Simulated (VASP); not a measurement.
MnS:

```
CELL_PARAMETERS angstrom
0.00000 2.60450 2.60450
2.60450 0.00000 2.60450
2.60450 2.60450 0.00000
ATOMIC_POSITIONS crystal
Mn 0.00000 0.00000 0.00000
S 0.50000 0.50000 0.50000
```

Base run:

| Property | Result |
| --- | --- |
| Program | VASP 6.6.1 |
| Functional | LDA |
| Potentials or basis | VASP PAW LDA potentials, release 64 (Mn_pv, S) |
| Cutoff | 520 eV |
| k mesh | 9 × 9 × 9 |
| Occupations | fermi-dirac, width 0.05 eV |
| Spin | collinear spin, ferromagnetic start |
| Starting moments | [4.0, 0.0] μB |

Its results: pressure -12.4 GPa; net moment 4.50 μB per cell; site moments Mn +4.07; S +0.09 μB.

**Question.** After a change of settings the same cell gave: pressure -8.6 GPa; net moment 4.76 μB per cell; site moments Mn +4.28; S +0.11 μB. Which change was it?
A. functional from LDA to PBE exchange alone; potentials or basis from VASP PAW LDA potentials, release 64 (Mn_pv, S) to VASP PAW PBE potentials, release 64 (Mn_pv, S)
B. potentials or basis from VASP PAW LDA potentials, release 64 (Mn_pv, S) to VASP PAW LDA potentials, release 64 (Mn_sv, S); cutoff from 520 eV to 680 eV; further incar settings from ALGO = Normal; EDIFF = 1e-06; NBANDS = 20 to ALGO = Normal; EDIFF = 1e-06; NBANDS = 22; valence electrons from 19 to 21
C. further incar settings from ALGO = Normal; EDIFF = 1e-06; NBANDS = 20 to ALGO = Fast; EDIFF = 1e-06; NBANDS = 20; hubbard terms from none to Mn d U = 1.0 eV
D. functional from LDA to r2SCAN; potentials or basis from VASP PAW LDA potentials, release 64 (Mn_pv, S) to VASP PAW PBE potentials, release 64 (Mn_pv, S)

**Answer.** C.

Caveats: the cell stands under tension; a cell with one magnetic atom can't hold antiferromagnetic order, which such compounds often take.

Cost: 5 timed runs behind this (inputs of 2 atoms) took 27 s to 3.2 min of wall time each (median 91 s), on one MPI rank of Intel Xeon 6975P-C (Granite Rapids) or virtual AMD Turin. Of these: LDA single point (2 runs), 27 to 48 s each; LDA+U single point, 97 s; r2SCAN single point, 3.2 min. Launch command: `mpirun -np 1 vasp_std > vasp.out`. The times give a sense of scale, and aren't a controlled comparison. The hosts were shared, so the times are rough.
